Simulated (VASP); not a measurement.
## GaAs: single point with PBE+D3(BJ)

The system is GaAs, a slab with vacuum.

```xyz
4
Lattice="4.0242 0.0000 0.0000 -2.0121 3.4850 0.0000 0.0000 0.0000 18.6752" Properties=species:S:1:pos:R:3 pbc="T T T"
Ga    0.0000    2.3233    5.0876
Ga    2.0121    1.1617    9.5352
As    2.0121    1.1617    4.5000
As    0.0000    2.3233    8.9476
```

```
Program             : VASP 6.6.1
Task                : single point
Functional          : PBE
Dispersion          : D3(BJ)
Potentials or basis : VASP PAW PBE potentials, release 64 (Ga_d, As)
Cutoff              : 400 eV
k mesh              : 9 × 9 × 1
Occupations         : gaussian, width 0.05 eV
Spin                : no spin polarisation
```

* Largest force: 0.161 eV/Å
* Band gap on the k mesh: 0.30 eV (least direct gap 0.33 eV)
* Dispersion energy per atom: -0.175 eV

Forces on the atoms (eV/Å):
```
Ga   0.000  0.000  0.161
Ga   0.000  0.000 -0.043
As   0.000  0.000  0.006
As   0.000  0.000 -0.124
```

Levels at points of the mesh, in eV from the valence-band top:
```csv
k point,band 16,band 17,band 18,band 19,band 20,band 21
"(0.00, 0.00, 0.00)",-1.07,-0.03,-0.03,0.30,1.27,2.41
```

Wall time 94 s on 1 thread of Intel(R) Xeon(R) Processor (Emerald Rapids), on a shared host, peak memory 0.32 GiB.

Caveat: semilocal functionals underestimate gaps, and a narrow one can read as zero.
